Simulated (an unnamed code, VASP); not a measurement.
# One calculation of BiTe, two programs

INCAR

```
SYSTEM = BiTe
PREC = Accurate ; ENCUT = 520
EDIFF = 1E-6 ; ISMEAR = 0
SIGMA = 0.15 ; LREAL = .False.
LASPH = .True. ; NELM = 80
ALGO = Normal ; ISIF = 2
LWAVE = .False. ; LCHARG = .False.
GGA = PE ; NBANDS = 18
```

KPOINTS

```
Automatic mesh
0
Gamma
  14 14 14
  0 0 0
```

File POSCAR:

```
BiTe
1.0
    0.0000000000      3.2793205759      3.1481477529
    3.2793205759      0.0000000000      3.1481477529
    3.2793205759      3.2793205759      0.0000000000
Bi Te
1 1
Direct
    0.0000000000      0.0000000000      0.0000000000
    0.5000000000      0.5000000000      0.5000000000
```

Input for the unnamed code:

```yaml
crystal:
  lattice:
    - [0.0, 3.2793205759, 3.1481477529]
    - [3.2793205759, 0.0, 3.1481477529]
    - [3.2793205759, 3.2793205759, 0.0]
  atoms:
    - { symbol: Bi, position: [0.0, 0.0, 0.0] }
    - { symbol: Te, position: [0.5, 0.5, 0.5] }
basis:
  ecutwfc: 420
kpoints:
  mp_grid: { grid: [14, 14, 14] }
hamiltonian:
  xc: pbe
scf:
  occupations: { method: gaussian, width: 0.15 }
output:
  forces: true
  stress: true
  eigenvalues: true
```

Alike in both runs: task single point; functional PBE; k mesh 14 × 14 × 14; occupations gaussian, width 0.15 eV; no spin polarisation.

|  | VASP | unnamed code |
| --- | --- | --- |
| version | VASP 6.6.1 | unnamed code |
| potentials or method | VASP PAW PBE potentials, release 64 (Bi_d, Te) | scalar-relativistic, plane waves, PAW |
| plane-wave cutoff (eV) | 520 | 420 |
| valence electrons in the cell | 21 | 31 |

|  | VASP | unnamed code | unnamed code less VASP |
| --- | --- | --- | --- |
| gap on the k mesh at the Fermi level (eV) | none | none | - |
| pressure (GPa) | 0.8 | 0.9 | +0.08 |
| traceless stress, the component that is largest in VASP (GPa) | 2.50 | 2.51 | +0.006 |

A gap of «none» marks a metal or a gap that the smearing closes. VASP's potentials hold 21 valence electrons a cell and the unnamed code's 31, so a difference there can come from the potentials and not from the codes.

Spin-orbit coupling is off throughout.

Run times:

|  | unnamed code | VASP |
| --- | --- | --- |
| wall time | 15 s | not given |
| run on | 1 thread | 1 core |
| processor | Intel Xeon Platinum 8259CL (Skylake/Cascade Lake) | AMD EPYC 9R45 (Zen 5) |
| launch command | `dft run input.yaml --threads 1 --pin off --max-ram 2560MiB --backend cpu --events-out ev --progress --plain --runs-dir out` | `mpirun -np 1 vasp_std > vasp.out` |

Each time is that of a single run on a host shared with other jobs, which can slow it. A run may also have computed things that aren't shown. The unnamed code was a development build.
